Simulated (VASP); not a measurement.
## HfO2: single point with LDA

HfO2, a slab with vacuum:

```
Hf O
1.0
     3.19570    0.00000    0.00000
    -1.59785    2.76756    0.00000
     0.00000    0.00000   29.27600
Hf O
1 2
Direct
  0.00000 0.00000 0.30742
  0.33333 0.66667 0.34001
  0.66667 0.33333 0.27482
```

```
Program             : VASP 6.6.1
Task                : single point
Functional          : LDA
Potentials or basis : VASP PAW LDA potentials, release 64 (Hf_pv, O)
Cutoff              : 520 eV
k mesh              : 12 × 12 × 1
Occupations         : fermi-dirac, width 0.02 eV
Spin                : no spin polarisation
```

- Largest force: 0.168 eV/Å
- Band gap on the k mesh: 4.91 eV (least direct gap 5.16 eV)

Forces in eV/Å, atoms in the order of the input:
```
Hf   0.000  0.000  0.000
O    0.000  0.000 -0.168
O    0.000  0.000  0.168
```

Levels at points of the mesh, in eV from the valence-band top:
```tsv
k point	band 7	band 8	band 9	band 10	band 11	band 12	band 13	band 14	band 15	band 16
(0.00, 0.00, 0.00)	-3.78	-3.36	-0.73	-0.22	-0.22	5.19	5.19	5.72	7.67	7.76
(0.50, 0.00, 0.00)	-2.66	-1.79	-1.35	-0.93	-0.43	4.91	6.17	7.34	10.30	11.01
```

It took 65 s on 1 thread of AMD EPYC 9R45 96-Core Processor (Zen 5), on a shared host, peak memory 0.29 GiB.

Caveat: spin-orbit coupling is left out, which moves the levels of the heavy elements.
